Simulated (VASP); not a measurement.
Set up this calculation in VASP 6.6.1, as the native input.

- Task: single point
- Functional: PBE
- Dispersion: D3(BJ)
- Potentials or basis: VASP PAW PBE potentials, release 64 (B, O)
- Cutoff: 520 eV
- k mesh: 21 × 21 × 6
- Occupations: gaussian, width 0.15 eV
- Spin: no spin polarisation
- Dipole correction: no
- Further INCAR settings: ALGO = Fast; EDIFF = 1e-06; NBANDS = 21

The structure of B2O lies in POSCAR:

```
B2O
1.0
    2.4102975303      0.0000000000      0.0000000000
   -1.2051487652      2.0873788919      0.0000000000
    0.0000000000      0.0000000000      9.9304258249
B O
4 2
Direct
    0.0000000000      0.0000000000      0.4099026039
    0.0000000000      0.0000000000      0.5900973961
    0.6666666667      0.3333333333      0.0293462865
    0.3333333333      0.6666666667      0.9706537135
    0.6666666667      0.3333333333      0.3525784977
    0.3333333333      0.6666666667      0.6474215023
```

These files were run (other wordings do the same):

INCAR

```
SYSTEM = B2O
ALGO = Fast
EDIFF = 1E-6
ENCUT = 520
GGA = PE
ISIF = 2
ISMEAR = 0
IVDW = 12
LASPH = .TRUE.
LCHARG = .FALSE.
LREAL = .FALSE.
LWAVE = .FALSE.
NBANDS = 21
NELM = 100
PREC = Accurate
SIGMA = 0.15
```

KPOINTS

```
k-points
0
G
  21 21 6
  0 0 0
```

Potentials or basis: VASP PAW PBE potentials, release 64 (B, O).

Launch:

```console
$ cat potpaw_PBE.64/B/POTCAR potpaw_PBE.64/O/POTCAR > POTCAR
$ mpirun -np 1 vasp_std > vasp.out
```

Results of the run:

```
Pressure                   : 25.1 GPa
Largest force              : 2.208 eV/Å
Band gap on the k mesh     : zero (bands 12 and 13 overlap by 3.61 eV)
Dispersion energy per atom : -0.144 eV
```

Caveat: the stress differs along the axes, from 3 to 36 GPa; forces of over 1 eV/Å act on the atoms, so gaps and moduli don't describe the material at rest.

It took 8.2 min on 1 thread of Oxide Virtual Turin-like Processor (shared host), peak memory 0.31 GiB.
